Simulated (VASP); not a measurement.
CuSi16 (a cell with a defect), 17 atoms in the cell. The cell holds a defect, 17 atoms: a = 7.679 Å, b = 7.679 Å, c = 7.679 Å, α = 60.00°, β = 60.00°, γ = 60.00°. 

```yaml
Program: VASP 6.6.1
Task: single point
Functional: PBE
Potentials_or_basis: VASP PAW PBE potentials, release 64 (Si, Cu)
Cutoff: 520 eV
k_mesh: 2 × 2 × 2
Occupations: gaussian, width 0.05 eV
Spin: no spin polarisation
Dipole_correction: no
Charge: 1
Further_INCAR_settings: LREAL = Auto; ALGO = Normal; EDIFF = 1e-07; NBANDS = 52; NELECT = 74.0
```

Potentials or basis: VASP PAW PBE potentials, release 64 (Si, Cu).

The run is started by

```sh
$ cat potpaw_PBE.64/Si/POTCAR potpaw_PBE.64/Cu/POTCAR > POTCAR
$ mpirun -np 1 vasp_std > vasp.out
```

Hardware: 1 thread of Intel(R) Xeon(R) Platinum 8259CL CPU @ 2.50GHz (Skylake/Cascade Lake), on a shared host.

Problem. How long does it take, and how much memory?

Solution. It took 7 min on 1 thread of Intel(R) Xeon(R) Platinum 8259CL CPU @ 2.50GHz (Skylake/Cascade Lake), on a shared host, peak memory 0.5 GiB. Counts: scf iterations 23, k points 8.
